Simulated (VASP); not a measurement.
A run of VASP 6.6.1 is set up as follows.

File POSCAR:

```
Si
1.0
    0.0000000000      2.7009711365      2.7009711365
    2.7009711365      0.0000000000      2.7009711365
    2.7009711365      2.7009711365      0.0000000000
Si
2
Direct
    0.7500000000      0.7500000000      0.7500000000
    0.5000000000      0.5000000000      0.5000000000
```

Contents of INCAR.step1:

```
SYSTEM = Si
PREC = Accurate
ENCUT = 400
EDIFF = 1E-5
ISMEAR = 0
SIGMA = 0.01
LREAL = .False.
LASPH = .True.
NELM = 120
ALGO = Normal
ISIF = 2
LWAVE = .True.
LCHARG = .False.
GGA = PE
NBANDS = 11
GGA_COMPAT = .False.
```

INCAR.step2

```
SYSTEM = Si
PREC = Accurate
ENCUT = 400
EDIFF = 1E-6
ISMEAR = 0
SIGMA = 0.01
LREAL = .False.
LASPH = .True.
NELM = 120
ALGO = Normal
ISIF = 2
LWAVE = .False.
LCHARG = .False.
GGA = PE
LHFCALC = .True.
AEXX = 0.25
PRECFOCK = Normal
ISTART = 1
NBANDS = 11
GGA_COMPAT = .False.
```

The input KPOINTS:

```
Automatic mesh
0
Gamma
  6 6 6
  0 0 0
```

Potentials or basis: VASP PAW PBE potentials, release 64 (Si).

Run with:

```console
$ cat potpaw_PBE.64/Si/POTCAR > POTCAR
$ cp INCAR.step1 INCAR
$ mpirun -np 1 vasp_std > vasp.out
$ cp INCAR.step2 INCAR
$ mpirun -np 1 vasp_std > vasp.out
```

Task: Estimate the band gap on the k mesh.

Result: 1.94 eV (least direct gap 4.02 eV).

Task: Estimate the pressure.

Result: 1.7 GPa.

Caveat: the PAW data sets were made with another functional, which shifts forces and pressure a little. A k mesh can miss the band edges.

The PBE0 single point behind this (2 atoms in its input) took 6.9 min of wall time on one MPI rank of Intel Xeon (Emerald Rapids). The host was shared, so the time is rough.
